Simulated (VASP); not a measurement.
Crystal: Hf2Si.

```xyz
6
Lattice="-3.2754 3.2754 2.5828 3.2754 -3.2754 2.5828 3.2754 3.2754 -2.5828" Properties=species:S:1:pos:R:3 pbc="T T T"
Hf    1.0251    2.2503    2.5828
Hf    2.2503   -1.0251    2.5828
Hf    2.2503    1.0251    0.0000
Hf    1.0251    4.3004    0.0000
Si    0.0000    0.0000    3.8742
Si    0.0000    0.0000    1.2914
```

Base run:

| Item | Value |
| --- | --- |
| Program | VASP 6.6.1 |
| Functional | PBEsol |
| Potentials or basis | VASP PAW PBE potentials, release 64 (Hf_pv, Si) |
| Cutoff | 520 eV |
| k mesh | 10 × 10 × 10 |
| Occupations | fermi-dirac, width 0.3 eV |
| Spin | no spin polarisation |

Its results: band gap on the k mesh zero (bands 24 and 25 overlap by 0.79 eV); pressure -1.9 GPa; largest force 0.252 eV/Å.

The run is repeated on the same cell with these changes: occupations from fermi-dirac, width 0.3 eV to fermi-dirac, width 0.1 eV. What comes out?

Band gap on the k mesh zero (bands 24 and 25 overlap by 0.79 eV); pressure -2.5 GPa; largest force 0.061 eV/Å.

Caveats: the PAW data sets were made with another functional, which shifts forces and pressure a little; spin-orbit coupling is left out, which moves the levels of the heavy elements; so wide a smearing shifts energies and pressures (at least some runs).

Run times: of two timed runs behind this (PBEsol single point; inputs of 6 atoms), the shorter took 12 min of wall time and the longer 14 min, on one MPI rank of Intel Xeon 8259CL. Launch command: `mpirun -np 1 vasp_std > vasp.out`. The hosts were shared, so the times are rough.
